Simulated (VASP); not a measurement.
A run of VASP 6.6.1 is set up as follows.

File INCAR:

```
PREC     = Accurate       # precision mode
ENCUT    = 500            # plane-wave cutoff, eV
EDIFF    = 1E-6           # SCF threshold, eV
ISMEAR   = -1             # smearing method
SIGMA    = 0.05           # smearing width, eV
LREAL    = False          # projectors in reciprocal space
LASPH    = True           # aspherical terms in the spheres
NELM     = 120            # most SCF steps
ALGO     = Normal         # electronic algorithm
ISIF     = 2              # what is computed and relaxed
LWAVE    = False          # write WAVECAR
LCHARG   = True           # write CHGCAR
GGA      = PS             # functional
LELF     = True           # ELF
LVHAR    = True         
NBANDS   = 12             # bands
GGA_COMPAT= False
```

KPOINTS

```
Automatic mesh
0
Gamma
  15 15 15
```

POSCAR

```
Ag
1.0
    2.5893429779      0.0000000000      0.0000000000
    0.0000000000      2.5893429779      0.0000000000
    0.0000000000      0.0000000000      2.5893429779
Ag
1
Direct
    0.0000000000      0.0000000000      0.0000000000
```

Potentials or basis: VASP PAW PBE potentials, release 64 (Ag).

The run is started by

```bash
$ cat potpaw_PBE.64/Ag/POTCAR > POTCAR
$ mpirun -np 1 vasp_std > vasp.out
```

**Question.** What does it give for the band gap on the k mesh?

**Answer.** Zero (an odd number of electrons rules out a gap without spin polarisation).

**Question.** What does it give for the pressure?

**Answer.** 12.7 GPa.

Caveat: the cell stands under pressure; the PAW data sets were made with another functional, which shifts forces and pressure a little.

Time and hardware: the PBEsol single point behind this needed 17 s of wall time on one MPI rank of Intel Xeon 8481C. The host was shared, so the time is rough.
